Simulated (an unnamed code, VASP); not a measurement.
**Two plane-wave programs on BaMg2N2**

```
CELL_PARAMETERS angstrom
4.07853 0.00000 0.00000
-2.03927 3.53211 0.00000
0.00000 0.00000 7.60477
ATOMIC_POSITIONS crystal
Ba 0.00000 0.00000 0.00000
Mg 0.33333 0.66667 0.50000
Mg 0.66667 0.33333 0.50000
N 0.00000 0.00000 0.28169
N 0.00000 0.00000 0.71831
```

Alike in both runs: task relaxation of cell and atoms; functional PBE; k mesh 6 × 6 × 2; occupations gaussian, width 0.1 eV; no spin polarisation.

```csv
,VASP,unnamed code
version,VASP 6.6.1,unnamed code
potentials or method,"VASP PAW PBE potentials, release 64 (Ba_sv, Mg, N), cutoff 600 eV","scalar-relativistic, plane waves, PAW"
valence electrons in the cell,24,40
```

The unnamed code gave:

| Item | Value |
| --- | --- |
| gap on the k mesh at the Fermi level, each at its own relaxed structure (eV) | none |
| relaxed volume (Å³/atom) | 31.77 |
| relaxed cell length with the largest relative difference (Å) | 5.366 |

Task: Which values does VASP return?

Result: gap on the k mesh at the Fermi level, each at its own relaxed structure (eV): none; relaxed volume (Å³/atom): 30.26; relaxed cell length with the largest relative difference (Å): 5.225.

A gap of «none» marks a metal or a gap that the smearing closes. One of these differences is far larger than is usual between the two programs; its cause wasn't traced. VASP's potentials hold 24 valence electrons a cell and the unnamed code's 40, so a difference there can come from the potentials and not from the codes.

The k mesh is coarse, so the values compare programs but aren't converged. Spin-orbit coupling is off throughout. Noted on VASP's run: the volume moved by over 15 %.

Cost of the runs:

- unnamed code: 59 s of wall time on 1 thread of an Arm Neoverse V2, started by `dft run input.yaml --threads 1 --pin off --max-ram 2048MiB --backend cpu --events-out ev --progress --plain --runs-dir out`.

Each time is that of a single run on a host shared with other jobs, which can slow it. The unnamed code's time covers its whole relaxation, of 24 steps. The unnamed code was a development build.
